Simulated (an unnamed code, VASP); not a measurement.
**Si2W in VASP and in the unnamed code**

```
CELL_PARAMETERS angstrom
-1.69137 1.69137 3.58485
1.69137 -1.69137 3.58485
1.69137 1.69137 -3.58485
ATOMIC_POSITIONS crystal
Si 0.30280 0.30280 0.00000
Si 0.69720 0.69720 0.00000
W 0.00000 0.00000 0.00000
```

Alike in both runs: task single point; functional PBE; k mesh 18 × 18 × 18; occupations gaussian, width 0.15 eV; no spin polarisation.

|  | VASP | unnamed code |
| --- | --- | --- |
| version | VASP 6.6.1 | unnamed code |
| potentials or method | VASP PAW PBE potentials, release 64 (Si, W_sv) | scalar-relativistic, plane waves, PAW |
| plane-wave cutoff (eV) | 520 | 420 |
| valence electrons in the cell | 22 | 22 |

```tsv
	VASP	unnamed code	unnamed code less VASP
gap on the k mesh at the Fermi level (eV)	none	none	-
pressure (GPa)	21.4	21.5	+0.02
traceless stress, the component that is largest in VASP (GPa)	72.76	72.74	-0.014
rms of the force components (eV/Å)	3.429	3.430	+0.0012
```

Atom by atom the forces differ by 0.001 eV/Å (rms over components). A gap of «none» marks a metal or a gap that the smearing closes. With one functional, cell and mesh, what is left measures potentials, basis and numerics.

Neither program's run includes spin-orbit coupling.

Run times:

- unnamed code: 16 s of wall time on 2 threads of an Arm Neoverse N1, started by `dft run input.yaml --threads 2 --pin off --max-ram 4096MiB --backend cpu --events-out ev --progress --plain --runs-dir out`.

Each time is that of a single run on a host shared with other jobs, which can slow it. A run may also have computed things that aren't shown. The unnamed code was a development build.
